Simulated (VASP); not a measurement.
# HgTe (P3_221) in VASP: further runs

Runs on HgTe. Level: PBE+D3(BJ). Tasks: single point.

Program: VASP 6.6.1. These are calculated values, not measurements. Logs are shortened: lines on timing, memory, paths and dates and some standing lists are left out, and cuts for length are marked.

## Step 1: The cell of the first run

It takes space group P3_221 (No. 154, trigonal). Conventional cell: a = 4.343 Å, b = 4.343 Å, c = 10.496 Å, α = 90.00°, β = 90.00°, γ = 120.00°. Hg (site symmetry 2) has 6 Te at 2.73 to 3.48 Å within 3.6 Å. Te (site symmetry 2) has 6 Hg at 2.73 to 3.48 Å within 3.6 Å.

## Step 2: Single point, PBE+D3(BJ) (biaxial strain in the a-b plane: -4.0 %)

Contents of INCAR:

```
SYSTEM = HgTe
PREC     = Accurate       ! precision mode
ENCUT    = 520            ! plane-wave cutoff, eV
EDIFF    = 1E-6           ! SCF threshold, eV
ISMEAR   = 0              ! smearing method
SIGMA    = 0.02           ! smearing width, eV
LREAL    = .FALSE.        ! projectors in reciprocal space
LASPH    = .TRUE.         ! aspherical terms in the spheres
NELM     = 60             ! most SCF steps
ALGO     = Normal         ! electronic algorithm
ISIF     = 2              ! what is computed and relaxed
LWAVE    = .FALSE.        ! write WAVECAR
LCHARG   = .TRUE.         ! write CHGCAR
GGA      = PE             ! functional
IVDW     = 12             ! dispersion correction
LELF     = .TRUE.         ! ELF
LVHAR    = .TRUE.       
NBANDS   = 36             ! bands
```

Contents of KPOINTS:

```
Automatic mesh
0
G
  12 12 4
  0 0 0
```

Contents of POSCAR:

```
HgTe
1.0
    4.3428702866      0.0000000000      0.0000000000
   -2.1714351433      3.7610359935      0.0000000000
    0.0000000000      0.0000000000     10.4958079480
Hg Te
3 3
Direct
    0.6516850543      0.6516850543      0.0000000000
    0.3483149457      0.0000000000      0.6666666667
    0.0000000000      0.3483149457      0.3333333333
    0.5504499945      0.5504499945      0.5000000000
    0.4495500055      0.0000000000      0.1666666667
    0.0000000000      0.4495500055      0.8333333333
```

Potentials or basis: VASP PAW PBE potentials, release 64 (Hg, Te).

Started as:

```bash
> cat potpaw_PBE.64/Hg/POTCAR potpaw_PBE.64/Te/POTCAR > POTCAR
> mpirun -np 1 vasp_std > vasp.out
```

OUTCAR:

```text
SYSTEM = HgTe
   PREC = Accurate
   ENCUT = 520
   EDIFF = 1E-6
   ISMEAR = 0
   LREAL = .FALSE.
   LASPH = .TRUE.
   NELM = 60
   ISIF = 2
   GGA = PE
   IVDW = 12
 IVDW          = 12

 ion  position               nearest neighbor table
   1  0.652  0.652  0.000-   5 2.73   6 2.73   5 3.06   6 3.06   6 3.48   5 3.48
   2  0.348  0.000  0.667-   6 2.73   4 2.73   6 3.06   4 3.06   6 3.48   4 3.48
   3  0.000  0.348  0.333-   5 2.73   4 2.73   5 3.06   4 3.06   5 3.48   4 3.48
   4  0.550  0.550  0.500-   2 2.73   3 2.73   2 3.06   3 3.06   3 3.48   2 3.48
   5  0.450  0.000  0.167-   3 2.73   1 2.73   3 3.06   1 3.06   3 3.48   1 3.48
   6  0.000  0.450  0.833-   2 2.73   1 2.73   2 3.06   1 3.06   2 3.48   1 3.48

  LATTYP: Found a hexagonal cell.
 ALAT       =     4.3428702866
 C/A-ratio  =     2.4167905683

  Lattice vectors:

 A1 = (   4.3428702866,   0.0000000000,   0.0000000000)
 A2 = (  -2.1714351433,   3.7610359935,   0.0000000000)
 A3 = (   0.0000000000,   0.0000000000,  10.4958079480)

Analysis of symmetry for initial positions (statically):
=====================================================================
 Subroutine PRICEL returns:
 Original cell was already a primitive cell.

 Routine SETGRP: Setting up the symmetry group for a
 hexagonal supercell.

 Subroutine GETGRP returns: Found  6 space group operations
 (whereof  2 operations were pure point group operations)
 out of a pool of 24 trial point group operations.

The static configuration has the point symmetry C_2 .
 The point group associated with its full space group is D_3 .

Analysis of symmetry for dynamics (positions and initial velocities):
=====================================================================
 Subroutine PRICEL returns:
 Original cell was already a primitive cell.

 Routine SETGRP: Setting up the symmetry group for a
 hexagonal supercell.

 Subroutine GETGRP returns: Found  6 space group operations
 (whereof  2 operations were pure point group operations)
 out of a pool of 24 trial point group operations.

The dynamic configuration has the point symmetry C_2 .
 The point group associated with its full space group is D_3 .

 Subroutine INISYM returns: Found  6 space group operations
 (whereof  2 operations are pure point group operations),
 and found     1 'primitive' translations

----------------------------------------------------------------------------------------

                                     Primitive cell

  volume of cell :     171.4353

  direct lattice vectors                    reciprocal lattice vectors
     4.342870287  0.000000000  0.000000000     0.230262461  0.132942094  0.000000000
    -2.171435143  3.761035994  0.000000000     0.000000000  0.265884188  0.000000000
     0.000000000  0.000000000 10.495807948     0.000000000  0.000000000  0.095276134

  length of vectors
     4.342870287  4.342870287 10.495807948     0.265884188  0.265884188  0.095276134

  position of ions in fractional coordinates (direct lattice)
     0.651685054  0.651685054  0.000000000
     0.348314946  0.000000000  0.666666667
     1.000000000  0.348314946  0.333333333
     0.550449994  0.550449994  0.500000000
     0.449550006  0.000000000  0.166666667
     1.000000000  0.449550006  0.833333333

  ion indices of the primitive-cell ions
   primitive index   ion index
                 1           1
                 2           2
                 3           3
                 4           4
                 5           5
                 6           6

----------------------------------------------------------------------------------------

 KPOINTS: Automatic mesh

Automatic generation of k-mesh.
 Grid dimensions read from file:
 generate k-points for:   12   12    4

 Generating k-lattice:

  Cartesian coordinates                     Fractional coordinates (reciprocal lattice)
     0.019188538  0.011078508  0.000000000     0.083333333  0.000000000  0.000000000
     0.000000000  0.022157016  0.000000000     0.000000000  0.083333333  0.000000000
     0.000000000  0.000000000  0.023819033     0.000000000  0.000000000  0.250000000

  Length of vectors
     0.022157016  0.022157016  0.023819033

  Shift w.r.t. Gamma in fractional coordinates (k-lattice)
     0.000000000  0.000000000  0.000000000

 Subroutine IBZKPT returns following result:
 ===========================================

 Found     69 irreducible k-points:

 Following reciprocal coordinates:
            Coordinates               Weight
  0.000000  0.000000  0.000000      1.000000
  0.083333  0.000000  0.000000      6.000000
  0.166667 -0.000000  0.000000      6.000000
  0.250000  0.000000  0.000000      6.000000
  0.333333 -0.000000  0.000000      6.000000
  0.416667 -0.000000  0.000000      6.000000
[... 16 lines left out ...]
  0.166667 -0.000000  0.250000      6.000000
  0.000000  0.166667  0.250000      6.000000
 [... further k-points ...]
   k-points           NKPTS =     69   k-points in BZ     NKDIM =     69   number of bands    NBANDS=     36
   number of dos      NEDOS =    301   number of ions     NIONS =      6
   total plane-waves  NPLWV =  81920
   dimension x,y,z NGX =    32 NGY =   32 NGZ =   80
   dimension x,y,z NGXF=    64 NGYF=   64 NGZF=  160
   ions per type =               3   3
   NGX,Y,Z   is equivalent  to a cutoff of  12.25, 12.25, 12.67 a.u.
   NGXF,Y,Z  is equivalent  to a cutoff of  24.50, 24.50, 25.34 a.u.
 SYSTEM =  HgTe
   PREC   = accura    normal or accurate (medium, high low for compatibility)
   ISTART =      0    job   : 0-new  1-cont  2-samecut
   ICHARG =      2    charge: 1-file 2-atom 10-const
   ISPIN  =      1    spin polarized calculation?
   LNONCOLLINEAR =      F non collinear calculations
   LSORBIT =      F    spin-orbit coupling
   LASPH  =      T    aspherical Exc in radial PAW
   ENCUT  =  520.0 eV  38.22 Ry    6.18 a.u.   8.07  8.07 19.52*2*pi/ulx,y,z
   NELM   =     60;   NELMIN=  2; NELMDL= -5     # of ELM steps
   EDIFF  = 0.1E-05   stopping-criterion for ELM
   LREAL  =      F    real-space projection
   EDIFFG = 0.1E-04   stopping-criterion for IOM
   NSW    =      0    number of steps for IOM
   IBRION =     -1    ionic relax: 0-MD 1-quasi-New 2-CG
   NFREE  =      0    steps in history (QN), initial steepest desc. (CG)
   ISIF   =      2    stress and relaxation
   ISYM   =      2    0-nonsym 1-usesym 2-fastsym
   POTIM  = 0.5000    time-step for ionic-motion
   TEBEG  =    0.0;   TEEND  =   0.0 temperature during run
   PSTRESS=    0.0 pullay stress
   NELECT =      54.0000    total number of electrons
   NUPDOWN=      -1.0000    fix difference up-down
   EMIN   =  10.00;   EMAX   =-10.00  energy-range for DOS
   EFERMI =   0.00;   METHOD = LEGACY
   ISMEAR =     0;   SIGMA  =   0.02  broadening in eV -4-tet -1-fermi 0-gaus
   EFERMI_NEDOS =   21; number of points for ismear=-14 and -15
   IALGO  =     38    algorithm
   IMIX   =      4    mixing-type and parameters
     AMIX     =   0.40;   BMIX     =  1.00
     AMIX_MAG =   1.60;   BMIX_MAG =  1.00
  volume/ion in A,a.u.               =      28.57       192.82
  Fermi-wavevector in a.u.,A,eV,Ry     =   1.113882  2.104933 16.881211  1.240734
  Thomas-Fermi vector in A             =   2.250472
   LORBIT       =      0    0 simple, 1 ext, 2 COOP (PROOUT), +10 PAW based schemes
   GGA     = PE    functional components
   LHFCALC =     F    Hartree Fock is set to
   AEXX    =    0.0000 exact exchange contribution
   IVDW    =    12    specifies the selected vdW correction
   LEPSILON=     F    determine dielectric tensor
   LRPA    =     F    only Hartree local field effects (RPA)
 non-spin polarized calculation
 Gauss-broadening in eV      SIGMA  =   0.02
  energy-cutoff  :      520.00
  volume of cell :      171.44
 maximum number of plane-waves:      4640
   NGX = 17   NGY = 17   NGZ = 39

 number of electron      53.9999998 magnetization

 Free energy of the ion-electron system (eV)
  ---------------------------------------------------
  ext. energy  EPLUGINS =         0.00000000
  ---------------------------------------------------
  free energy    TOTEN  =       -10.21141890 eV

  energy without entropy =      -10.21141832  energy(sigma->0) =      -10.21141861

 E-fermi :   4.6701     XC(G=0):  -9.7734

 val. band max:        4.6287845841   @ k =   0.0000   0.0000   0.5000
 cond. band min:       4.7160263813   @ k =   0.5000   0.0000   0.0000
 fundamental gap:      0.0872417973
 Fermi energy:         4.6700947606

 k-point     1 :       0.0000    0.0000    0.0000
  band No.  band energies     occupation
      1      -7.8945      2.00000
      2      -6.9853      2.00000
      3      -6.9853      2.00000
      4      -3.0109      2.00000
      5      -3.0109      2.00000
      6      -2.8059      2.00000
[... 28 lines left out ...]
     35       9.2703      0.00000
     36      10.0701      0.00000

 k-point     2 :       0.0833    0.0000    0.0000
  band No.  band energies     occupation
      1      -7.8466      2.00000
      2      -6.9704      2.00000
      3      -6.9601      2.00000
      4      -3.0307      2.00000
      5      -3.0233      2.00000
      6      -2.8145      2.00000
[... 28 lines left out ...]
     35       9.5602      0.00000
     36      10.5096      0.00000

 k-point     3 :       0.1667   -0.0000    0.0000
  band No.  band energies     occupation
      1      -7.7091      2.00000
      2      -6.9321      2.00000
      3      -6.8891      2.00000
      4      -3.0589      2.00000
      5      -3.0328      2.00000
      6      -2.7983      2.00000
[... 28 lines left out ...]
     35       9.8167      0.00000
     36      10.1478      0.00000
[... 742 lines left out ...]
 k-point    23 :       0.1667   -0.0000    0.2500
  band No.  band energies     occupation
      1      -7.6527      2.00000
      2      -7.2086      2.00000
      3      -6.6511      2.00000
      4      -3.2142      2.00000
      5      -2.8927      2.00000
      6      -2.7723      2.00000
[... 28 lines left out ...]
     35       9.8082      0.00000
     36      10.0083      0.00000

 k-point    24 :       0.0000    0.1667    0.2500
  band No.  band energies     occupation
      1      -7.6470      2.00000
      2      -7.2249      2.00000
      3      -6.6372      2.00000
      4      -3.2153      2.00000
      5      -2.8994      2.00000
      6      -2.8186      2.00000
[... 28 lines left out ...]
     35       9.8539      0.00000
     36      10.3627      0.00000

 [... further k-points ...]

------------------------ aborting loop because EDIFF is reached ----------------------------------------

 Edisp (eV)   -2.63298

 E8    (eV) :    -1.2087

  FORCE on cell =-STRESS in cart. coord.  units (eV):
  Direction    XX          YY          ZZ          XY          YZ          ZX
  --------------------------------------------------------------------------------------
  -------------------------------------------------------------------------------------
  Total       3.29849     3.29849     1.78785     0.00000     0.00000     0.00000
  in kB      30.82661    30.82661    16.70864     0.00000     0.00000     0.00000
  external pressure =       26.12 kB  Pullay stress =        0.00 kB

 VOLUME and BASIS-vectors are now :
 -----------------------------------------------------------------------------
  energy-cutoff  :      520.00
  volume of cell :      171.44
      direct lattice vectors                 reciprocal lattice vectors
     4.342870287  0.000000000  0.000000000     0.230262461  0.132942094  0.000000000
    -2.171435143  3.761035994  0.000000000     0.000000000  0.265884188  0.000000000
     0.000000000  0.000000000 10.495807948     0.000000000  0.000000000  0.095276134

 POSITION                                       TOTAL-FORCE (eV/Angst)
 -----------------------------------------------------------------------------------
      1.41509      2.45101      0.00000         0.001428      0.002474      0.000000
      1.51269      0.00000      6.99721        -0.002856      0.000000     -0.000000
     -0.75634      1.31003      3.49860         0.001428     -0.002474      0.000000
      1.19527      2.07026      5.24790         0.104066      0.180247      0.000000
      1.95234      0.00000      1.74930        -0.208131     -0.000000      0.000000
     -0.97617      1.69077      8.74651         0.104066     -0.180247      0.000000
 -----------------------------------------------------------------------------------
    total drift:                               -0.000001     -0.000001     -0.000000

  FREE ENERGIE OF THE ION-ELECTRON SYSTEM (eV)
  ---------------------------------------------------
  free  energy   TOTEN  =       -12.8443952130 eV

  energy  without entropy=      -12.8443946371  energy(sigma->0) =      -12.84439493
```

It took 3.8 min on 1 thread of AMD EPYC 9R45 (Zen 5), shared host; peak memory 0.46 GiB.

What came out:

```
Free energy                : -12.8444 eV
Pressure                   : 2.6 GPa
Largest force              : 0.208 eV/Å
Band gap on the k mesh     : 0.09 eV, indirect (least direct gap 0.58 eV)
Dispersion energy per atom : -0.439 eV
```

Forces on the atoms (eV/Å):
```
Hg   0.001  0.002  0.000
Hg  -0.003  0.000  0.000
Hg   0.001 -0.002  0.000
Te   0.104  0.180  0.000
Te  -0.208  0.000  0.000
Te   0.104 -0.180  0.000
```

Caveat: the cell differs from its parent crystal (biaxial strain in the a-b plane: -4.0 %); spin-orbit coupling is left out, which moves the levels of the heavy elements. A k mesh can miss the band edges.

## Step 3: Single point, PBE+D3(BJ) (biaxial strain in the a-b plane: -4.0 %, then relaxed in part)

Contents of INCAR:

```
  PREC = Accurate
  ENCUT = 520
  EDIFF = 1E-7
  ISMEAR = 0
  SIGMA = 0.02
  LREAL = F
  LASPH = T
  NELM = 100
  ALGO = Normal
  ISIF = 2
  LWAVE = F
  LCHARG = T
  GGA = PE
  IVDW = 12
  LELF = T
  LVHAR = T
  NBANDS = 36
```

Contents of KPOINTS:

```
Automatic mesh
0
Gamma
  12 12 4
```

Contents of POSCAR:

```
HgTe
1.0
    4.3428702866      0.0000000000      0.0000000000
   -2.1714351433      3.7610359935      0.0000000000
    0.0000000000      0.0000000000     10.6217095656
Hg Te
3 3
Direct
    0.6541841429      0.6541841429      0.0000000000
    0.3458158571      0.0000000000      0.6666666667
    0.0000000000      0.3458158571      0.3333333333
    0.5577165979      0.5577165979      0.5000000000
    0.4422834021      0.0000000000      0.1666666667
    0.0000000000      0.4422834021      0.8333333333
```

Potentials or basis: VASP PAW PBE potentials, release 64 (Hg, Te).

Started as:

```bash
> cat potpaw_PBE.64/Hg/POTCAR potpaw_PBE.64/Te/POTCAR > POTCAR
> mpirun -np 1 vasp_std > vasp.out
```

It took 4.6 min on 1 thread of AMD EPYC 9R45 (Zen 5), shared host; peak memory 0.48 GiB.

Results (log left out):

```
Free energy                : -12.8671 eV
Pressure                   : 1.4 GPa
Largest force              : 0.023 eV/Å
Dispersion energy per atom : -0.433 eV
```

Forces on the atoms (eV/Å):
```
Hg  -0.002 -0.003  0.000
Hg   0.004  0.000  0.000
Hg  -0.002  0.003  0.000
Te   0.012  0.020  0.000
Te  -0.023  0.000  0.000
Te   0.012 -0.020  0.000
```

Stress tensor (GPa, compression positive):
```
1.98 0.00 0.00
0.00 1.98 0.00
0.00 0.00 0.16
```

Levels at points of the mesh, in eV from the Fermi level:
| k point | band 24 | band 25 | band 26 | band 27 | band 28 | band 29 | band 30 | band 31 |
| --- | --- | --- | --- | --- | --- | --- | --- | --- |
| (0.00, 0.00, 0.00) | -1.02 | -0.52 | -0.09 | -0.09 | 0.45 | 2.41 | 2.41 | 3.71 |
| (0.50, 0.00, 0.00) | -2.24 | -1.66 | -1.10 | -0.94 | 0.00 | 1.32 | 1.47 | 2.99 |
| (0.00, 0.00, 0.50) | -1.04 | -0.08 | -0.08 | -0.01 | 1.39 | 1.39 | 2.43 | 3.37 |
| (0.50, 0.00, 0.50) | -2.01 | -1.99 | -1.12 | -1.08 | 0.62 | 0.96 | 2.37 | 2.99 |

Caveat: the cell differs from its parent crystal (biaxial strain in the a-b plane: -4.0 %, then relaxed in part); spin-orbit coupling is left out, which moves the levels of the heavy elements; pairwise dispersion overbinds metals, which lowers pressure and volume.

## Step 4: Single point, PBE+D3(BJ) (biaxial strain in the a-b plane: +2.0 %)

Contents of INCAR:

```
SYSTEM = HgTe
ALGO = Normal ; EDIFF = 1E-6
ENCUT = 520 ; GGA = PE
ISIF = 2 ; ISMEAR = 0
IVDW = 12 ; LASPH = .TRUE.
LCHARG = .FALSE. ; LREAL = .FALSE.
LWAVE = .FALSE. ; NBANDS = 36
NELM = 100 ; PREC = Accurate
SIGMA = 0.02
```

Contents of KPOINTS:

```
k-points
0
G
  12 12 4
  0 0 0
```

Contents of POSCAR:

```
HgTe
1.0
    4.6142996795      0.0000000000      0.0000000000
   -2.3071498397      3.9961007431      0.0000000000
    0.0000000000      0.0000000000     10.1268146998
Hg Te
3 3
Direct
    0.6512493676      0.6512493676      0.0000000000
    0.3487506324      0.0000000000      0.6666666667
    0.0000000000      0.3487506324      0.3333333333
    0.5435685535      0.5435685535      0.5000000000
    0.4564314465      0.0000000000      0.1666666667
    0.0000000000      0.4564314465      0.8333333333
```

Started as:

```bash
> cat potpaw_PBE.64/Hg/POTCAR potpaw_PBE.64/Te/POTCAR > POTCAR
> mpirun -np 1 vasp_std > vasp.out
```

It took 9.8 min on 1 thread of AMD EPYC 7R43 (Zen 3), shared host; peak memory 0.51 GiB.

The run converged. Its results:

| Item | Value |
| --- | --- |
| Free energy | -12.9305 eV |
| Pressure | -1.0 GPa |
| Largest force | 0.124 eV/Å |
| Band gap on the k mesh | 0.39 eV, indirect (least direct gap 0.50 eV) |
| Dispersion energy per atom | -0.401 eV |

Forces in eV/Å, atoms in the order of the input:
```
Hg  -0.003 -0.006  0.000
Hg   0.007  0.000  0.000
Hg  -0.003  0.006  0.000
Te  -0.062 -0.108  0.000
Te   0.124  0.000  0.000
Te  -0.062  0.108  0.000
```

Stress tensor (GPa, compression positive):
```
-1.23  0.00  0.00
 0.00 -1.23  0.00
 0.00  0.00 -0.64
```

Levels at points of the mesh, in eV from the valence-band top:
```tsv
k point	band 24	band 25	band 26	band 27	band 28	band 29	band 30	band 31
(0.00, 0.00, 0.00)	-1.19	-0.23	-0.23	-0.11	0.39	2.01	2.01	3.20
(0.50, 0.00, 0.00)	-2.18	-1.41	-1.09	-0.82	0.61	1.33	1.73	2.92
(0.00, 0.00, 0.50)	-1.25	-0.27	-0.27	0.00	1.30	1.30	2.10	2.48
(0.50, 0.00, 0.50)	-1.98	-1.96	-1.11	-0.80	0.87	1.28	2.52	2.91
```

Caveat: the cell differs from its parent crystal (biaxial strain in the a-b plane: +2.0 %); spin-orbit coupling is left out, which moves the levels of the heavy elements.

[end of part 1 of 2]
